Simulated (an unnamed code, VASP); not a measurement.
**One calculation of Zn3Ge2P6, two programs**

```
Ge P Zn
1.0
     3.79970    2.19376    3.43271
    -3.79970    2.19376    3.43271
     0.00000   -4.38751    3.43271
Ge P Zn
2 6 3
Direct
  0.26169 0.26169 0.26169
  0.73831 0.73831 0.73831
  0.78263 0.25953 0.78263
  0.78263 0.78263 0.25953
  0.25953 0.78263 0.78263
  0.21737 0.74047 0.21737
  0.74047 0.21737 0.21737
  0.21737 0.21737 0.74047
  0.00000 0.00000 0.50000
  0.50000 0.00000 0.00000
  0.00000 0.50000 0.00000
```

Alike in both runs: task relaxation of cell and atoms; functional PBE; dispersion D3(BJ); k mesh 3 × 3 × 3; occupations gaussian, width 0.1 eV; no spin polarisation.

|  | VASP | unnamed code |
| --- | --- | --- |
| version | VASP 6.6.1 | unnamed code |
| potentials or method | VASP PAW PBE potentials, release 64 (Ge_d, P, Zn) | scalar-relativistic, plane waves, PAW |
| plane-wave cutoff (eV) | 600 | 420 |
| valence electrons in the cell | 94 | 94 |

|  | VASP | unnamed code | unnamed code less VASP |
| --- | --- | --- | --- |
| gap on the k mesh at the Fermi level, each at its own relaxed structure (eV) | none | none | - |
| relaxed volume (Å³/atom) | 18.03 | 18.03 | -0.007 |
| relaxed length of the cell vector where the two differ most in proportion (Å) | 6.309 | 6.308 | -0.0010 |

A gap of «none» marks a metal or a gap that the smearing closes.

The k mesh is coarse, so the values compare programs but aren't converged. Noted on VASP's run: the volume moved by over 15 %.

Cost of the runs:

|  | VASP | unnamed code |
| --- | --- | --- |
| wall time | not given | 77 s |
| run on | 1 core | 2 threads |
| processor | Intel Xeon Platinum 8375C (Ice Lake) | Arm Neoverse V1 |
| launch command | `mpirun -np 1 vasp_std > vasp.out` | `dft run input.yaml --threads 2 --pin off --max-ram 5120MiB --backend cpu --events-out ev --progress --plain --runs-dir out` |

Each time is that of a single run on a shared host, so it is rough. The unnamed code's time covers its whole relaxation, of 19 steps. The unnamed code was a development build.
